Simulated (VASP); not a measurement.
Runs of VASP 6.6.1 on Sn. The typed cell holds 1 atom: a = 3.234 Å, b = 3.520 Å, c = 3.421 Å, α = 119.67°, β = 114.67°, γ = 94.75°. 

| k mesh | further INCAR settings | gap on the mesh (eV) | pressure (GPa) |
| --- | --- | --- | --- |
| 11 × 11 × 12 | ALGO = Fast; EDIFF = 1e-06; NBANDS = 13 | none | -3.3 |
| 9 × 8 × 9 | ALGO = Fast; EDIFF = 1e-06; NBANDS = 13 | none | (a) |
| 16 × 15 × 17 | ALGO = Fast; EDIFF = 1e-06; NBANDS = 13 | none | -3.3 |
| 7 × 7 × 8 | ALGO = Fast; EDIFF = 1e-07; NBANDS = 13 | none | -3.3 |
| 13 × 13 × 14 | ALGO = Fast; EDIFF = 1e-07; NBANDS = 13 | none | -3.4 |

Alike in all rows: task single point; level PBEsol; potentials or basis VASP PAW PBE potentials, release 64 (Sn_d); no spin polarisation; cell as given; cutoff (eV) 520; smearing gaussian 0.1 eV.

Fill in the values left out.

(a) -3.2.

Caveats: the cell stands under tension; the PAW data sets were made with another functional, which shifts forces and pressure a little; spin-orbit coupling is left out, which moves the levels of the heavy elements.

A k mesh can miss the band edges, and the runs leave out spin-orbit coupling on Sn.

A gap of «none» marks levels without a gap at the run's occupations.

Run times: 5 timed runs behind this (PBEsol single point) took 34 s to 4.2 min of wall time each (median 1.7 min), on one MPI rank of Intel Xeon 6975P-C (Granite Rapids). Launch command: `mpirun -np 1 vasp_std > vasp.out`. The hosts were shared with other jobs, which can slow a run.
